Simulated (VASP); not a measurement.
# Sn15O32 (a cell with a defect) in VASP: further runs, part 2 of 2

VASP 6.6.1. Earlier steps stand in the parts before.

## Step 3: Single point, PBE, collinear spin

The input, INCAR:

```
SYSTEM = Sn15O32
PREC = Accurate
ENCUT = 520
EDIFF = 1E-6
ISMEAR = 0
SIGMA = 0.05
LREAL = Auto
LASPH = .True.
NELM = 150
ALGO = Normal
ISIF = 2
LWAVE = .False.
LCHARG = .False.
ISPIN = 2
MAGMOM = 0 0 0 0 0 0 0 0 0 0 0 0 0 0 0 0 0.47 0 0 0 0 0.37 0.05 0.51 0.06 0 0 0.06 0 0.07 0.11 0.48 0 0.36 0.05 0 0 0 0 0.51 0.06 0.12 0.07 0.05 0 0 0
LORBIT = 11
GGA = PE
NBANDS = 234
LUSENCCL = .False.
```

The input, KPOINTS:

```
Automatic mesh
0
Gamma
  2 2 1
  0 0 0
```

The input, POSCAR:

```
Sn15O32
1.0
    6.0002060000     -2.0000690000     -5.1236790000
   -2.0000690000      6.0002060000     -5.1236790000
    8.0002740000      8.0002740000     -0.0000010000
Sn O
15 32
Direct
    0.1217617975      0.3784825973      0.2495799478
    0.3768191865      0.1315192726      0.5002567756
    0.8814695075      0.6254486145      0.4985298046
    0.1296087531      0.3703514452      0.7499432104
    0.6263175445      0.8738581700      0.7495546265
    0.8741706246      0.6185192778      0.0015558453
    0.3690432594      0.1231269246     -0.0004104802
   -0.0127531763     -0.0096223561      0.0045843988
    0.4989703827      0.4971420263     -0.0010857725
    0.7430933423      0.2397342728      0.2535914884
    0.2599359225      0.7568709173      0.2463159362
    0.5095658802      0.5134233348      0.4953720057
    0.0034093361      0.0010972579      0.5002572127
    0.2502754369      0.7517450489      0.7493461343
    0.7485205493      0.2492871451      0.7502960740
    0.2021130591      0.2098168497      0.3987747683
    0.7095582041      0.7188342590      0.3936713151
    0.9586341966      0.4482698684      0.6465990244
    0.4585259542      0.9517235654      0.6455601846
    0.7054078356      0.6993653383      0.8973584301
    0.2080028313      0.1863381678      0.8911768855
    0.4598645781      0.9562167936      0.1426356989
    0.9395078829      0.4599803063      0.1592224799
    0.3617010052      0.6048045891      0.3808737630
    0.9225448587      0.1660215519      0.3505602162
    0.1681763595      0.9310939823      0.6073868648
    0.6760624569      0.4222343516      0.5991570173
    0.9161672837      0.1699312102      0.8546233079
    0.4210979401      0.6715625602      0.8517931017
    0.6731775926      0.4085275022      0.0969189142
    0.1560483041      0.9225848582      0.1117394481
    0.7814607048      0.7907703933      0.1062685784
    0.2903732031      0.2984507613      0.1003251386
    0.5436515440      0.0402666023      0.3574233764
    0.0400921122      0.5597865407      0.3409959252
    0.3136477048      0.2928990287      0.6083057273
    0.8007157302      0.7951479928      0.6017520136
    0.0515349519      0.5411323126      0.8534443762
    0.5487005702      0.0407588546      0.8544453043
    0.8917168785      0.1428079087      0.1147334701
    0.3322566626      0.5796437310      0.1470328280
    0.5794278804      0.3428366718      0.3894891376
    0.0931154447      0.8245918122      0.4044951312
    0.3283465880      0.5855272788      0.6437265188
    0.8274297163      0.0802789583      0.6461769303
    0.0787105709      0.8226560579      0.9019072746
    0.5705955607      0.3306054842      0.8933228668
```

Potentials or basis: VASP PAW PBE potentials, release 64 (Sn_d, O).

Started as:

```sh
$ cat potpaw_PBE.64/Sn_d/POTCAR potpaw_PBE.64/O/POTCAR > POTCAR
$ mpirun -np 1 vasp_std > vasp.out
```

It took 12 min on 1 × NVIDIA H100 80GB with 1 thread of Intel Xeon Platinum 8481C at 2.70GHz (Sapphire Rapids), shared host; peak memory 2.1 GiB.

It converged, with:

```yaml
Free_energy: -279.8802 eV
Pressure: 5.1 GPa
Largest_force: 0.079 eV/Å
Band_gap_on_the_k_mesh: 0.03 eV
Net_moment: 4.00 μB per cell
Site_moments: Sn -0.00, -0.01, -0.02 (each value once); O +0.02, +0.43, +0.00, +0.01, +0.34, +0.05, +0.48, +0.07, +0.10, +0.03, +0.47, +0.06, +0.11 (each value once) μB
Valence_electrons_inside_the_program's_atomic_spheres: Sn 12.29, 12.31, 12.28, 12.32 (each value once); O 5.05, 4.87, 5.06, 4.90, 4.94, 5.04, 5.03, 4.91 (each value once)
```

Forces in eV/Å, atoms in the order of the input:
```
Sn   0.009 -0.003  0.001
Sn  -0.004  0.028  0.007
Sn   0.031 -0.007 -0.016
Sn   0.012 -0.011  0.001
Sn  -0.005  0.010  0.002
Sn   0.007 -0.027  0.009
Sn  -0.023 -0.003 -0.007
Sn  -0.011  0.000 -0.020
Sn  -0.001 -0.008  0.017
Sn   0.013  0.004 -0.008
Sn  -0.010 -0.017  0.003
Sn  -0.006  0.009  0.024
Sn   0.008  0.005 -0.012
Sn  -0.001  0.000 -0.008
Sn   0.002  0.009  0.014
O    0.000  0.003 -0.025
O   -0.062  0.001 -0.049
O   -0.001 -0.002 -0.029
O   -0.005 -0.008 -0.024
O   -0.006 -0.007 -0.031
O   -0.003 -0.005 -0.014
O    0.050 -0.004 -0.032
O    0.002  0.002 -0.014
O   -0.003  0.001  0.009
O   -0.009 -0.004  0.021
O    0.003  0.005  0.027
O   -0.006 -0.003  0.015
O   -0.001  0.002  0.021
O    0.003  0.003  0.026
O    0.005 -0.006  0.018
O    0.002  0.006  0.027
O   -0.005  0.060  0.046
O    0.000 -0.003  0.022
O    0.001 -0.043  0.041
O   -0.003 -0.002  0.014
O    0.005  0.000  0.013
O    0.006 -0.001  0.023
O    0.000  0.005  0.027
O    0.004  0.007  0.023
O    0.002  0.006 -0.009
O    0.002  0.009 -0.025
O   -0.005  0.001 -0.024
O    0.006 -0.003 -0.021
O   -0.003  0.000 -0.018
O   -0.002 -0.007 -0.026
O    0.005  0.002 -0.020
O   -0.003 -0.001 -0.021
```

Stress tensor (GPa, compression positive):
```
5.71 0.44 0.06
0.44 5.72 0.04
0.06 0.04 3.80
```

Levels at points of the mesh, in eV from the valence-band top:
Spin up:
| k point | band 201 | band 202 | band 203 | band 204 | band 205 | band 206 |
| --- | --- | --- | --- | --- | --- | --- |
| (0.00, 0.00, 0.00) | -0.49 | -0.43 | -0.25 | 1.52 | 4.22 | 4.28 |
| (0.50, 0.00, 0.00) | -0.50 | -0.45 | -0.27 | 2.92 | 3.18 | 4.22 |
| (0.00, 0.50, 0.00) | -0.51 | -0.45 | -0.27 | 2.92 | 3.18 | 4.22 |
| (0.50, 0.50, 0.00) | -0.51 | -0.48 | -0.22 | 3.81 | 3.85 | 3.90 |
Spin down:
| k point | band 197 | band 198 | band 199 | band 200 | band 201 | band 202 |
| --- | --- | --- | --- | --- | --- | --- |
| (0.00, 0.00, 0.00) | -0.34 | -0.13 | 0.00 | 0.07 | 0.13 | 0.20 |
| (0.50, 0.00, 0.00) | -0.25 | -0.18 | -0.03 | 0.04 | 0.12 | 0.12 |
| (0.00, 0.50, 0.00) | -0.25 | -0.17 | -0.02 | 0.03 | 0.11 | 0.13 |
| (0.50, 0.50, 0.00) | -0.29 | -0.14 | -0.09 | 0.04 | 0.11 | 0.20 |

Caveat: the k points lie up to 0.62 Å⁻¹ apart; spin-orbit coupling is left out, which moves the levels of the heavy elements.

## Step 4: Single point, PBE, collinear spin

The input, INCAR:

```
ALGO     = Normal         # electronic algorithm
EDIFF    = 1E-6           # SCF threshold, eV
ENCUT    = 520            # plane-wave cutoff, eV
GGA      = PE             # functional
ISIF     = 2              # what is computed and relaxed
ISMEAR   = 0              # smearing method
ISPIN    = 2              # spin polarisation
LASPH    = T              # aspherical terms in the spheres
LCHARG   = F              # write CHGCAR
LORBIT   = 11             # projections on sites
LREAL    = Auto         
LUSENCCL = F            
LWAVE    = F              # write WAVECAR
MAGMOM   = 0 0 0 0 0 0 0 0 0 0 0 0 0 0 0 0 0.47 0 0 0 0 0.37 0.05 0.51 0.06 0 0 0.06 0 0.07 0.11 0.48 0 0.36 0.05 0 0 0 0 0.51 0.06 0.12 0.07 0.05 0 0 0 # initial moments
NBANDS   = 234            # bands
NELECT   = 403.0        
NELM     = 150            # most SCF steps
PREC     = Accurate       # precision mode
SIGMA    = 0.05           # smearing width, eV
```

The input, KPOINTS:

```
k-points
0
Gamma
  2 2 1
```

POSCAR is that of step 3.

Potentials or basis: VASP PAW PBE potentials, release 64 (Sn_d, O).

Started as:

```sh
$ cat potpaw_PBE.64/Sn_d/POTCAR potpaw_PBE.64/O/POTCAR > POTCAR
$ mpirun -np 1 vasp_std > vasp.out
```

OUTCAR:

```text
EDIFF = 1E-6
   ENCUT = 520
   GGA = PE
   ISIF = 2
   ISMEAR = 0
   ISPIN = 2
   LASPH = T
   LORBIT = 11
   LREAL = Auto
   NELECT = 403.0
   NELM = 150
   PREC = Accurate

 ion  position               nearest neighbor table
   1  0.122  0.378  0.250-  23 2.05  35 2.05  33 2.06  16 2.06  41 2.11  25 2.11   9 3.26  13 3.26
                            11 3.30  10 3.30
   2  0.377  0.132  0.500-  36 2.03  34 2.06  19 2.08  16 2.08  26 2.10  42 2.12  10 3.18  13 3.25
                            14 3.27  12 3.30
   3  0.881  0.625  0.499-  35 2.04  37 2.06  18 2.07  27 2.09  17 2.10  43 2.11  12 3.21  13 3.26
                            15 3.27  11 3.28
   4  0.130  0.370  0.750-  36 2.04  21 2.05  38 2.06  18 2.06  28 2.12  44 2.12  15 3.28  14 3.28
                             8 3.31  12 3.31
   5  0.626  0.874  0.750-  19 2.05  39 2.05  37 2.06  20 2.06  29 2.09  45 2.09  15 3.25  14 3.25
                             9 3.26  13 3.26
   6  0.874  0.619  0.002-  23 2.04  20 2.06  38 2.07  46 2.09  32 2.10  30 2.11   8 3.21   9 3.25
                            14 3.27  10 3.28
   7  0.369  0.123  1.000-  21 2.03  22 2.06  33 2.08  39 2.08  47 2.10  31 2.12  11 3.18   9 3.25
                            15 3.27   8 3.30
   8  0.987  0.990  0.005-  40 2.01  46 2.05  28 2.06  31 2.07  32 2.08  21 2.14   6 3.21   7 3.30
                             4 3.31
   9  0.499  0.497  0.999-  47 2.05  29 2.05  30 2.06  41 2.06  33 2.09  20 2.09   7 3.25   6 3.25
[... 31 lines left out ...]
  34  0.544  0.040  0.357-  10 2.04   2 2.06
  35  0.040  0.560  0.341-   3 2.04   1 2.05  11 2.14
  36  0.314  0.293  0.608-   2 2.03   4 2.04  12 2.14
  37  0.801  0.795  0.602-   3 2.06   5 2.06  13 2.09
  38  0.052  0.541  0.853-   4 2.06   6 2.07  14 2.10
  39  0.549  0.041  0.854-   5 2.05   7 2.08  15 2.09
  40  0.892  0.143  0.115-  10 2.01   8 2.01
  41  0.332  0.580  0.147-   9 2.06  11 2.07   1 2.11
  42  0.579  0.343  0.389-  10 2.06  12 2.08   2 2.12
  43  0.093  0.825  0.404-  13 2.06  11 2.07   3 2.11
  44  0.328  0.586  0.644-  14 2.05  12 2.06   4 2.12
  45  0.827  0.080  0.646-  13 2.06  15 2.06   5 2.09
  46  0.079  0.823  0.902-   8 2.05  14 2.06   6 2.09
  47  0.571  0.331  0.893-   9 2.05  15 2.05   7 2.10

  LATTYP: Found a base centered monoclinic cell.
 ALAT       =    11.7051500639
 B/A-ratio  =     0.9665914017
 C/A-ratio  =     0.9665912809
 COS(beta)  =    -0.4832957178

  Lattice vectors:

 A1 = (  -6.0002060000,   2.0000690000,   5.1236790000)
 A2 = (   2.0000690000,  -6.0002060000,   5.1236790000)
 A3 = (   8.0002740000,   8.0002740000,  -0.0000010000)

Analysis of symmetry for initial positions (statically):
=====================================================================
 Subroutine PRICEL returns:
 Original cell was already a primitive cell.

 Routine SETGRP: Setting up the symmetry group for a
 base centered monoclinic supercell.

 Subroutine GETGRP returns: Found  1 space group operations
 (whereof  1 operations were pure point group operations)
 out of a pool of  4 trial point group operations.

The static configuration has the point symmetry C_1 .

Analysis of symmetry for dynamics (positions and initial velocities):
=====================================================================
 Subroutine PRICEL returns:
 Original cell was already a primitive cell.

 Routine SETGRP: Setting up the symmetry group for a
 base centered monoclinic supercell.

 Subroutine GETGRP returns: Found  1 space group operations
 (whereof  1 operations were pure point group operations)
 out of a pool of  4 trial point group operations.

The dynamic configuration has the point symmetry C_1 .

Analysis of structural, dynamic, and magnetic symmetry:
=====================================================================
[... 218 lines left out ...]
     AMIX_MAG =   1.60;   BMIX_MAG =  1.00
  volume/ion in A,a.u.               =      13.95        94.17
  Fermi-wavevector in a.u.,A,eV,Ry     =   1.391776  2.630075 26.355029  1.937040
  Thomas-Fermi vector in A             =   2.515582
   LORBIT       =     11    0 simple, 1 ext, 2 COOP (PROOUT), +10 PAW based schemes
   GGA     = PE    functional components
   LHFCALC =     F    Hartree Fock is set to
   AEXX    =    0.0000 exact exchange contribution
   IVDW    =     0    specifies the selected vdW correction
   LEPSILON=     F    determine dielectric tensor
   LRPA    =     F    only Hartree local field effects (RPA)
 spin polarized calculation
 Gauss-broadening in eV      SIGMA  =   0.05
  energy-cutoff  :      520.00
  volume of cell :      655.88
 maximum number of plane-waves:     17676
 NGX is ok and might be reduce to    64

 number of electron     403.0000042 magnetization       3.0007845

 Free energy of the ion-electron system (eV)
  ---------------------------------------------------
  ext. energy  EPLUGINS =         0.00000000
  ---------------------------------------------------
  free energy    TOTEN  =      -275.94301408 eV

  energy without entropy =     -275.92277436  energy(sigma->0) =     -275.93289422

 E-fermi :   4.0727     XC(G=0): -10.1416

 val. band max:        4.0629485974   @ k =   0.0000   0.0000   0.0000
 cond. band min:       4.0958392255   @ k =   0.0000   0.5000   0.0000
 fundamental gap:      0.0328906281
 Fermi energy:         4.0727229806

 spin component 1

 k-point     1 :       0.0000    0.0000    0.0000
  band No.  band energies     occupation
      1     -17.0565      1.00000
      2     -17.0161      1.00000
      3     -17.0057      1.00000
      4     -16.9619      1.00000
      5     -16.9337      1.00000
      6     -16.9302      1.00000
[... 853 lines left out ...]
    212       9.3434      0.00000
    213       9.3669      0.00000
 Fermi energy:         4.0727229806

 spin component 2

 k-point     1 :       0.0000    0.0000    0.0000
  band No.  band energies     occupation
      1     -17.0542      1.00000
      2     -17.0127      1.00000
      3     -17.0027      1.00000
      4     -16.9559      1.00000
      5     -16.9280      1.00000
      6     -16.9228      1.00000
[... 853 lines left out ...]
    212       9.3660      0.00000
    213       9.4024      0.00000
 [bands above 213 left out]

------------------------ aborting loop because EDIFF is reached ----------------------------------------

  FORCE on cell =-STRESS in cart. coord.  units (eV):
  Direction    XX          YY          ZZ          XY          YZ          ZX
  --------------------------------------------------------------------------------------
  -------------------------------------------------------------------------------------
  Total       34.0162274     34.0765997     24.5282420      1.5826202      0.3020535      0.3492898
  in kB       83.0950328     83.2425107     59.9177284      3.8660335      0.7378580      0.8532470
  external PRESSURE =      75.4184239 kB  Pullay stress =       0.0000000 kB

 VOLUME and BASIS-vectors are now :
 -----------------------------------------------------------------------------
  energy-cutoff  :      520.00
  volume of cell :      655.88
      direct lattice vectors                 reciprocal lattice vectors
     6.000206000 -2.000069000 -5.123679000     0.062497846 -0.062497858 -0.097586134
    -2.000069000  6.000206000 -5.123679000    -0.062497858  0.062497846 -0.097586134
     8.000274000  8.000274000 -0.000001000     0.062497862  0.062497862  0.048793067

 POSITION                                       TOTAL-FORCE (eV/Angst)
 -----------------------------------------------------------------------------------
      1.97031      4.02415     -2.56309        -0.089744      0.094379     -0.005122
      6.00014      4.03767     -2.60456        -0.065036     -0.437270     -0.299126
      8.02643      5.97820     -7.72097        -0.476913     -0.166154     -0.086982
      6.03670      7.96271     -2.56164         0.051003     -0.049530      0.013320
      8.00690      9.98729     -7.68642        -0.013446      0.017272     -0.000445
      4.02057      1.97529     -7.64806         0.168872      0.473436      0.089564
[... 39 lines left out ...]
      6.04242     11.99418     -4.61831        -0.018132     -0.270848     -0.141158
      9.90928      7.98930     -4.61747        -0.056560     -0.013979     -0.076690
 -----------------------------------------------------------------------------------
    total drift:                               -0.012314      0.012533      0.006846

  FREE ENERGIE OF THE ION-ELECTRON SYSTEM (eV)
  ---------------------------------------------------
  free  energy   TOTEN  =      -275.9430140812 eV

  energy  without entropy=     -275.9227743649  energy(sigma->0) =     -275.93289422

 total charge

# of ion       s       p       d       tot
------------------------------------------
    1        0.884   1.066  10.352  12.302
    2        0.897   1.077  10.351  12.325
    3        0.895   1.078  10.355  12.328
    4        0.884   1.061  10.348  12.293
    5        0.885   1.085  10.366  12.337
    6        0.895   1.077  10.354  12.326
[... 39 lines left out ...]
   46        1.565   3.502   0.000   5.067
   47        1.562   3.509   0.000   5.070
--------------------------------------------------
tot         63.503 127.109 155.387 345.998

 magnetization (x)

# of ion       s       p       d       tot
------------------------------------------
    1       -0.001  -0.001   0.000  -0.002
    2       -0.004  -0.004   0.002  -0.006
    3       -0.004  -0.005  -0.000  -0.008
    4       -0.001  -0.001   0.000  -0.001
    5       -0.001  -0.001   0.000  -0.001
    6       -0.004  -0.005  -0.000  -0.008
[... 39 lines left out ...]
   46       -0.000   0.006   0.000   0.006
   47       -0.000   0.001   0.000   0.000
--------------------------------------------------
tot         -0.017   2.420   0.010   2.412
```

It took 13 min on 1 × NVIDIA H100 80GB with 1 thread of Intel Xeon Platinum 8481C at 2.70GHz (Sapphire Rapids), shared host; peak memory 2.1 GiB.

Results:

| Item | Value |
| --- | --- |
| Free energy | -275.9430 eV |
| Largest force | 0.696 eV/Å |
| Net moment | 3.00 μB per cell |
| Site moments | Sn -0.00, -0.01, -0.02 (each value once); O +0.01, +0.35, +0.00, +0.26, +0.03, +0.39, +0.04, +0.08, +0.09 (each value once) μB |
| Valence electrons inside the program's atomic spheres | Sn 12.30, 12.32, 12.33, 12.29, 12.34 (each value once); O 5.06, 4.89, 5.07, 4.92, 4.96, 5.05, 5.04, 4.97 (each value once) |

Forces on the atoms (eV/Å):
```
Sn  -0.090  0.094 -0.005
Sn  -0.065 -0.437 -0.299
Sn  -0.477 -0.166 -0.087
Sn   0.051 -0.050  0.013
Sn  -0.013  0.017  0.000
Sn   0.169  0.473  0.090
Sn   0.450  0.060  0.283
Sn   0.117  0.547  0.388
Sn   0.205  0.183  0.054
Sn  -0.008 -0.338  0.280
Sn   0.349 -0.019 -0.294
Sn  -0.552 -0.151 -0.396
Sn  -0.179 -0.191 -0.044
Sn   0.004 -0.034 -0.045
Sn   0.049  0.006  0.050
O    0.010  0.069  0.042
O    0.205  0.027  0.141
O    0.009  0.020 -0.045
O    0.102  0.065  0.057
O   -0.160 -0.096 -0.038
O   -0.049 -0.042 -0.121
O   -0.259  0.019  0.118
O    0.074 -0.070 -0.032
O    0.019  0.015 -0.013
O    0.178  0.078 -0.049
O    0.017  0.057  0.083
O    0.264  0.022  0.134
O   -0.185 -0.103 -0.099
O    0.003 -0.014  0.030
O   -0.209  0.024 -0.066
O   -0.046 -0.073 -0.007
O   -0.029 -0.200 -0.138
O   -0.067 -0.011 -0.042
O   -0.023  0.249 -0.091
O    0.069 -0.072  0.029
O    0.043  0.053  0.120
O    0.098  0.154  0.026
O   -0.022 -0.008  0.038
O   -0.070 -0.103 -0.056
O    0.017 -0.017  0.018
O   -0.089 -0.177  0.050
O    0.082  0.042  0.016
O   -0.021  0.211  0.058
O    0.094  0.181  0.097
O    0.011 -0.009 -0.031
O   -0.018 -0.271 -0.141
O   -0.057 -0.014 -0.077
```

Levels at points of the mesh, in eV from the Fermi level:
Spin up:
```csv
k point,band 201,band 202,band 203,band 204,band 205,band 206
"(0.00, 0.00, 0.00)",-0.55,-0.53,-0.36,1.26,3.97,4.02
"(0.50, 0.00, 0.00)",-0.55,-0.52,-0.44,2.67,2.90,3.95
"(0.00, 0.50, 0.00)",-0.56,-0.52,-0.44,2.67,2.90,3.96
"(0.50, 0.50, 0.00)",-0.60,-0.58,-0.38,3.57,3.57,3.64
```
Spin down:
```tsv
k point	band 198	band 199	band 200	band 201	band 202	band 203
(0.00, 0.00, 0.00)	-0.24	-0.08	-0.01	0.06	0.11	0.24
(0.50, 0.00, 0.00)	-0.29	-0.13	-0.03	0.03	0.05	0.20
(0.00, 0.50, 0.00)	-0.29	-0.12	-0.04	0.02	0.05	0.21
(0.50, 0.50, 0.00)	-0.29	-0.18	-0.05	0.04	0.11	0.18
```

Caveat: the k points lie up to 0.62 Å⁻¹ apart; the cell carries a net charge on a neutralising background, which shifts energy and pressure; the cell is charged against a uniform background, so pressure and absolute levels hang on convention; spin-orbit coupling is left out, which moves the levels of the heavy elements.
